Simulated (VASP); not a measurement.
# GaO2 (R3m) in VASP: relaxation of cell and atoms with PBE

Aim: the relaxation of cell and atoms of GaO2 with PBE.

Everything below comes from runs of VASP 6.6.1. Logs are shortened: lines on timing, memory, paths and dates and some standing lists are left out, and cuts for length are marked.

**1. The cell of the first run**

Symmetry: R3m, No. 160, trigonal system. Conventional cell: a = 2.991 Å, b = 2.991 Å, c = 15.627 Å, α = 90.00°, β = 90.00°, γ = 120.00°. Ga (site symmetry 3m) has 6 O at 2.03 Å within 2.7 Å. O (site symmetry 3m) has 3 Ga at 2.03 Å and 1 O at 2.13 Å within 2.7 Å. Within 2.7 Å of O (site symmetry 3m) lie 3 Ga at 2.03 Å and 1 O at 2.13 Å.

**2. Relaxation of cell and atoms, PBE, collinear spin, ferromagnetic start**

Contents of INCAR:

```
  ALGO = Normal
  EDIFF = 1E-6
  EDIFFG = -0.01
  ENCUT = 600
  GGA = PE
  IBRION = 2
  ISIF = 3
  ISMEAR = 0
  ISPIN = 2
  KPAR = 4
  LASPH = True
  LCHARG = False
  LORBIT = 11
  LREAL = False
  LWAVE = False
  MAGMOM = 0 0.51 0.51
  NELM = 150
  NSW = 100
  PREC = Accurate
  SIGMA = 0.02
```

Contents of KPOINTS:

```
k-points
0
Gamma
  12 12 12
```

Contents of POSCAR:

```
GaO2
1.0
    1.4956067081      0.8634889355      5.2091075996
   -1.4956067081      0.8634889355      5.2091075996
    0.0000000000     -1.7269778710      5.2091075996
Ga O
1 2
Direct
    0.0000089524      0.0000089524      0.0000089524
    0.2652238151      0.2652238151      0.2652238151
    0.4014672325      0.4014672325      0.4014672325
```

Potentials or basis: VASP PAW PBE potentials, release 64 (Ga_d, O).

The run is started by

```
cat potpaw_PBE.64/Ga_d/POTCAR potpaw_PBE.64/O/POTCAR > POTCAR
mpirun -np 4 vasp_std > vasp.out
```

OUTCAR:

```text
EDIFF = 1E-6
   EDIFFG = -0.01
   ENCUT = 600
   GGA = PE
   IBRION = 2
   ISIF = 3
   ISMEAR = 0
   ISPIN = 2
   LASPH = True
   LORBIT = 11
   LREAL = False
   NELM = 150
   NSW = 100
   PREC = Accurate

 ion  position               nearest neighbor table
   1  0.000  0.000  0.000-   2 2.03   2 2.03   2 2.03   3 2.03   3 2.03   3 2.03
   2  0.265  0.265  0.265-   1 2.03   1 2.03   1 2.03
   3  0.401  0.401  0.401-   1 2.03   1 2.03   1 2.03

  LATTYP: Found a trigonal (rhomboedric) cell.
 ALAT       =     5.4879189636
 COS(alpha) =     0.8514579460

  Lattice vectors:

 A1 = (   1.4956067081,   0.8634889355,   5.2091075996)
 A2 = (  -1.4956067081,   0.8634889355,   5.2091075996)
 A3 = (   0.0000000000,  -1.7269778710,   5.2091075996)

Analysis of symmetry for initial positions (statically):
=====================================================================
 Subroutine PRICEL returns:
 Original cell was already a primitive cell.

 Routine SETGRP: Setting up the symmetry group for a
 trigonal (rhombohedral) supercell.

 Subroutine GETGRP returns: Found  6 space group operations
 (whereof  6 operations were pure point group operations)
 out of a pool of 12 trial point group operations.

The static configuration has the point symmetry C_3v.

Analysis of symmetry for dynamics (positions and initial velocities):
=====================================================================
 Subroutine PRICEL returns:
 Original cell was already a primitive cell.

 Routine SETGRP: Setting up the symmetry group for a
 trigonal (rhombohedral) supercell.

 Subroutine GETGRP returns: Found  6 space group operations
 (whereof  6 operations were pure point group operations)
 out of a pool of 12 trial point group operations.

The dynamic configuration has the point symmetry C_3v.

Analysis of structural, dynamic, and magnetic symmetry:
=====================================================================
 Subroutine PRICEL returns:
 Original cell was already a primitive cell.

 Routine SETGRP: Setting up the symmetry group for a
 trigonal (rhombohedral) supercell.

 Subroutine GETGRP returns: Found  6 space group operations
 (whereof  6 operations were pure point group operations)
 out of a pool of 12 trial point group operations.

The overall configuration has the point symmetry C_3v.

 Subroutine INISYM returns: Found  6 space group operations
 (whereof  6 operations are pure point group operations),
 and found     1 'primitive' translations

----------------------------------------------------------------------------------------

                                     Primitive cell

  volume of cell :      40.3635

  direct lattice vectors                    reciprocal lattice vectors
     1.495606708  0.863488936  5.209107600     0.334312488  0.193015405  0.063990487
    -1.495606708  0.863488936  5.209107600    -0.334312488  0.193015405  0.063990487
     0.000000000 -1.726977871  5.209107600     0.000000000 -0.386030810  0.063990487

  length of vectors
     5.487918964  5.487918964  5.487918964     0.391298567  0.391298567  0.391298567

  position of ions in fractional coordinates (direct lattice)
     0.000008952  0.000008952  0.000008952
     0.265223815  0.265223815  0.265223815
     0.401467233  0.401467233  0.401467233

  ion indices of the primitive-cell ions
   primitive index   ion index
                 1           1
                 2           2
                 3           3

----------------------------------------------------------------------------------------

 KPOINTS: k-points

Automatic generation of k-mesh.
 Grid dimensions read from file:
 generate k-points for:   12   12   12

 Generating k-lattice:

  Cartesian coordinates                     Fractional coordinates (reciprocal lattice)
     0.027859374  0.016084617  0.005332541     0.083333333 -0.000000000  0.000000000
    -0.027859374  0.016084617  0.005332541    -0.000000000  0.083333333  0.000000000
     0.000000000 -0.032169234  0.005332541     0.000000000  0.000000000  0.083333333

  Length of vectors
     0.032608214  0.032608214  0.032608214

  Shift w.r.t. Gamma in fractional coordinates (k-lattice)
     0.000000000  0.000000000  0.000000000

 Subroutine IBZKPT returns following result:
 ===========================================

 Found    189 irreducible k-points:

 Following reciprocal coordinates:
            Coordinates               Weight
  0.000000  0.000000  0.000000      1.000000
  0.083333  0.000000 -0.000000      6.000000
  0.166667  0.000000 -0.000000      6.000000
  0.250000  0.000000  0.000000      6.000000
  0.333333  0.000000 -0.000000      6.000000
  0.416667  0.000000  0.000000      6.000000
[... 16 lines left out ...]
  0.500000  0.166667  0.000000     12.000000
 -0.416667  0.166667  0.000000     12.000000
 [... further k-points ...]
   k-points           NKPTS =    189   k-points in BZ     NKDIM =    189   number of bands    NBANDS=     17
   number of dos      NEDOS =    301   number of ions     NIONS =      3
   total plane-waves  NPLWV = 110592
   dimension x,y,z NGX =    48 NGY =   48 NGZ =   48
   dimension x,y,z NGXF=    96 NGYF=   96 NGZF=   96
   ions per type =               1   2
   NGX,Y,Z   is equivalent  to a cutoff of  14.54, 14.54, 14.54 a.u.
   NGXF,Y,Z  is equivalent  to a cutoff of  29.08, 29.08, 29.08 a.u.
 SYSTEM =  unknown system
   PREC   = accura    normal or accurate (medium, high low for compatibility)
   ISTART =      0    job   : 0-new  1-cont  2-samecut
   ICHARG =      2    charge: 1-file 2-atom 10-const
   ISPIN  =      2    spin polarized calculation?
   LNONCOLLINEAR =      F non collinear calculations
   LSORBIT =      F    spin-orbit coupling
   LASPH  =      T    aspherical Exc in radial PAW
   ENCUT  =  600.0 eV  44.10 Ry    6.64 a.u.  10.96 10.96 10.96*2*pi/ulx,y,z
   NELM   =    150;   NELMIN=  2; NELMDL= -5     # of ELM steps
   EDIFF  = 0.1E-05   stopping-criterion for ELM
   LREAL  =      F    real-space projection
   EDIFFG = -.1E-01   stopping-criterion for IOM
   NSW    =    100    number of steps for IOM
   IBRION =      2    ionic relax: 0-MD 1-quasi-New 2-CG
   NFREE  =      1    steps in history (QN), initial steepest desc. (CG)
   ISIF   =      3    stress and relaxation
   ISYM   =      2    0-nonsym 1-usesym 2-fastsym
   POTIM  = 0.5000    time-step for ionic-motion
   TEBEG  =    0.0;   TEEND  =   0.0 temperature during run
   PSTRESS=    0.0 pullay stress
   NELECT =      25.0000    total number of electrons
   NUPDOWN=      -1.0000    fix difference up-down
   EMIN   =  10.00;   EMAX   =-10.00  energy-range for DOS
   EFERMI =   0.00;   METHOD = LEGACY
   ISMEAR =     0;   SIGMA  =   0.02  broadening in eV -4-tet -1-fermi 0-gaus
   EFERMI_NEDOS =   21; number of points for ismear=-14 and -15
   IALGO  =     38    algorithm
   IMIX   =      4    mixing-type and parameters
     AMIX     =   0.40;   BMIX     =  1.00
     AMIX_MAG =   1.60;   BMIX_MAG =  1.00
  volume/ion in A,a.u.               =      13.45        90.80
  Fermi-wavevector in a.u.,A,eV,Ry     =   1.395485  2.637085 26.495701  1.947379
  Thomas-Fermi vector in A             =   2.518932
   LORBIT       =     11    0 simple, 1 ext, 2 COOP (PROOUT), +10 PAW based schemes
   GGA     = PE    functional components
   LHFCALC =     F    Hartree Fock is set to
   AEXX    =    0.0000 exact exchange contribution
   IVDW    =     0    specifies the selected vdW correction
   LEPSILON=     F    determine dielectric tensor
   LRPA    =     F    only Hartree local field effects (RPA)
 conjugate gradient relaxation of ions
 spin polarized calculation
 Gauss-broadening in eV      SIGMA  =   0.02
  energy-cutoff  :      600.00
  volume of cell :       40.36
 maximum number of plane-waves:      1368
 NGX is ok and might be reduce to    48

--------------------------------------- Ionic step        1  -------------------------------------------

 number of electron      24.9999999 magnetization       1.0000214

 Free energy of the ion-electron system (eV)
  ---------------------------------------------------
  ext. energy  EPLUGINS =         0.00000000
  ---------------------------------------------------
  free energy    TOTEN  =       -15.47309439 eV

  energy without entropy =      -15.47309439  energy(sigma->0) =      -15.47309439

------------------------ aborting loop because EDIFF is reached ----------------------------------------

  FORCE on cell =-STRESS in cart. coord.  units (eV):
  Direction    XX          YY          ZZ          XY          YZ          ZX
  --------------------------------------------------------------------------------------
  -------------------------------------------------------------------------------------
  Total        0.1356860      0.1356860      0.1252589      0.0000000      0.0000000      0.0000000
  in kB        5.3858830      5.3858830      4.9719934      0.0000000      0.0000000      0.0000000
  external PRESSURE =       5.2479198 kB  Pullay stress =       0.0000000 kB
[... 209 lines left out ...]
--------------------------------------- Ionic step        7  -------------------------------------------

 number of electron      24.9999999 magnetization       0.9999999

 Free energy of the ion-electron system (eV)
  ---------------------------------------------------
  ext. energy  EPLUGINS =         0.00000000
  ---------------------------------------------------
  free energy    TOTEN  =       -15.47344348 eV

  energy without entropy =      -15.47344348  energy(sigma->0) =      -15.47344348

 E-fermi :   0.7682     XC(G=0):  -9.6616

 val. band max:        0.6169566774   @ k =   0.5000   0.5000   0.5000
 cond. band min:       1.0992157920   @ k =   0.5000   0.5000   0.5000
 fundamental gap:      0.4822591146
 Fermi energy:         0.7682314527

 spin component 1

 k-point     1 :       0.0000    0.0000    0.0000
  band No.  band energies     occupation
      1     -18.5169      1.00000
      2     -16.0814      1.00000
      3     -12.5194      1.00000
      4     -12.5194      1.00000
      5     -12.3530      1.00000
      6     -12.2635      1.00000
[... 457 lines left out ...]
      4     -12.3155      1.00000
      5     -12.1794      1.00000
      6     -12.0303      1.00000
[... 9 lines left out ...]
     16      12.3257      0.00000
     17      13.3388      0.00000

 [... further k-points ...]

 spin component 2

 k-point     1 :       0.0000    0.0000    0.0000
  band No.  band energies     occupation
      1     -17.8184      1.00000
      2     -15.2715      1.00000
      3     -12.5287      1.00000
      4     -12.5287      1.00000
      5     -12.3481      1.00000
      6     -12.2636      1.00000
[... 457 lines left out ...]
      4     -12.3233      1.00000
      5     -12.1875      1.00000
      6     -11.9899      1.00000
[... 9 lines left out ...]
     16      12.4214      0.00000
     17      13.4688      0.00000

 [... further k-points ...]
[... 5 lines left out ...]
  --------------------------------------------------------------------------------------
  -------------------------------------------------------------------------------------
  Total        0.0040831      0.0040831     -0.0044394      0.0000000      0.0000000      0.0000000
  in kB        0.1614775      0.1614775     -0.1755674      0.0000000      0.0000000      0.0000000
  external PRESSURE =       0.0491292 kB  Pullay stress =       0.0000000 kB
[... 18 lines left out ...]
  FREE ENERGIE OF THE ION-ELECTRON SYSTEM (eV)
  ---------------------------------------------------
  free  energy   TOTEN  =       -15.4734434818 eV

  energy  without entropy=      -15.4734434818  energy(sigma->0) =      -15.47344348

 reached required accuracy - stopping structural energy minimisation

 total charge

# of ion       s       p       d       tot
------------------------------------------
    1        0.680   0.696  10.199  11.575
    2        1.589   3.311   0.000   4.900
    3        1.589   3.311   0.000   4.900
--------------------------------------------------
tot          3.858   7.317  10.199  21.374

 magnetization (x)

# of ion       s       p       d       tot
------------------------------------------
    1       -0.023  -0.025   0.004  -0.044
    2        0.004   0.433   0.000   0.437
    3        0.004   0.434   0.000   0.438
--------------------------------------------------
tot         -0.015   0.842   0.004   0.831
```

Run time: 20 min. Hardware: 4 MPI ranks of Oxide Virtual Turin-like, shared host; peak memory 0.58 GiB.

What came out:

```
Free energy                                           : -15.4734 eV
Relaxed volume                                        : 13.50 Å³/atom
Relaxed cell                                          : a = 5.493 Å, b = 5.493 Å, c = 5.493 Å, α = 31.65°, β = 31.65°, γ = 31.65°
Space group after relaxing (to 0.1 Å)                 : R3m (No. 160)
Energy gained by relaxing                             : 0.1 meV/atom
Ionic steps                                           : 7
Pressure after relaxing                               : 0.0 GPa
Band gap on the k mesh                                : 0.48 eV
Net moment                                            : 1.00 μB per cell
Site moments                                          : Ga -0.04; O +0.44 μB
Valence electrons inside the program's atomic spheres : Ga 11.57; O 4.90
```

The path:
| step | energy change (eV) | largest force (eV/Å) | pressure (GPa) | volume (Å³) |
| --- | --- | --- | --- | --- |
| 1 | 0.0000 | 0.0718 | 0.52 | 40.36 |
| 2 | 0.0000 | 0.0851 | -0.54 | 40.62 |
| 3 | -0.0003 | 0.0062 | 0.11 | 40.49 |
| 4 | -0.0003 | 0.0132 | -0.11 | 40.50 |
| 5 | -0.0003 | 0.0093 | 0.04 | 40.50 |
| 6 | -0.0003 | 0.0048 | -0.12 | 40.52 |
| 7 | -0.0003 | 0.0007 | 0.00 | 40.51 |

Final structure:
```xyz
3
Lattice="1.4978 0.8647 5.2132 -1.4978 0.8647 5.2132 0.0000 -1.7295 5.2132" Properties=species:S:1:pos:R:3 pbc="T T T"
Ga    0.0000    0.0000    0.0001
O     0.0000    0.0000    4.1464
O     0.0000    0.0000    6.2803
```

A k mesh can miss the band edges.
